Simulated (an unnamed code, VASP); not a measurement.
# LiTa3 in VASP and in the unnamed code

INCAR

```
PREC = Accurate
ENCUT = 520
EDIFF = 1E-7
ISMEAR = 0
SIGMA = 0.1
LREAL = F
LASPH = T
NELM = 100
ALGO = Fast
ISIF = 2
LWAVE = F
LCHARG = T
GGA = PE
LELF = T
LVHAR = T
NBANDS = 46
```

Contents of KPOINTS:

```
regular mesh
0
Gamma
  6 6 4
```

Contents of POSCAR:

```
LiTa3
1.0
    5.6607432945      0.0000000000      0.0000000000
   -2.8303716473      4.9023474974      0.0000000000
    0.0000000000      0.0000000000      4.5436199030
Li Ta
2 6
Direct
    0.3333333333      0.6666666667      0.2500000000
    0.6666666667      0.3333333333      0.7500000000
    0.8330000000      0.6660000000      0.2500000000
    0.1670000000      0.8330000000      0.7500000000
    0.3340000000      0.1670000000      0.2500000000
    0.1670000000      0.3340000000      0.7500000000
    0.8330000000      0.1670000000      0.2500000000
    0.6660000000      0.8330000000      0.7500000000
```

Input for the unnamed code:

```yaml
crystal:
  lattice:
    - [5.6607432945, 0.0, 0.0]
    - [-2.8303716473, 4.9023474974, 0.0]
    - [0.0, 0.0, 4.543619903]
  atoms:
    - { symbol: Li, position: [0.3333333333, 0.6666666667, 0.25] }
    - { symbol: Li, position: [0.6666666667, 0.3333333333, 0.75] }
    - { symbol: Ta, position: [0.833, 0.666, 0.25] }
    - { symbol: Ta, position: [0.167, 0.833, 0.75] }
    - { symbol: Ta, position: [0.334, 0.167, 0.25] }
    - { symbol: Ta, position: [0.167, 0.334, 0.75] }
    - { symbol: Ta, position: [0.833, 0.167, 0.25] }
    - { symbol: Ta, position: [0.666, 0.833, 0.75] }
basis:
  ecutwfc: 420
kpoints:
  mp_grid: { grid: [6, 6, 4] }
hamiltonian:
  xc: pbe
scf:
  occupations: { method: gaussian, width: 0.1 }
  lower_state_search: "off"
output:
  forces: true
  stress: true
  eigenvalues: true
```

Alike in both runs: task single point; functional PBE; k mesh 6 × 6 × 4; occupations gaussian, width 0.1 eV; no spin polarisation.

```csv
,VASP,unnamed code
version,VASP 6.6.1,unnamed code
potentials or method,"VASP PAW PBE potentials, release 64 (Li_sv, Ta_pv)","scalar-relativistic, plane waves, PAW"
plane-wave cutoff (eV),520,420
valence electrons in the cell,72,84
```

|  | VASP | unnamed code | unnamed code less VASP |
| --- | --- | --- | --- |
| gap on the k mesh at the Fermi level (eV) | none | none | - |
| rms of the force components (eV/Å) | 0.231 | 0.231 | -0.0004 |

Atom by atom the forces differ by 0.000 eV/Å (rms over components). A gap of «none» marks a metal or a gap that the smearing closes. VASP's potentials hold 72 valence electrons a cell and the unnamed code's 84, so a difference there can come from the potentials and not from the codes.

Neither program's run includes spin-orbit coupling. Noted on VASP's run: the cutoff is under 1.25 times that of the potentials, so the pressure is a little rough.

Cost of the runs:

- unnamed code: 9 s of wall time on 1 thread of an AMD EPYC 7R43 (Zen 3), started by `dft run input.yaml --threads 1 --pin off --max-ram 2560MiB --backend cpu --events-out ev --progress --plain --runs-dir out`.

Each run was timed once on a host shared with other jobs, which can slow it. A time includes anything else that the run computed. The unnamed code was a development build.
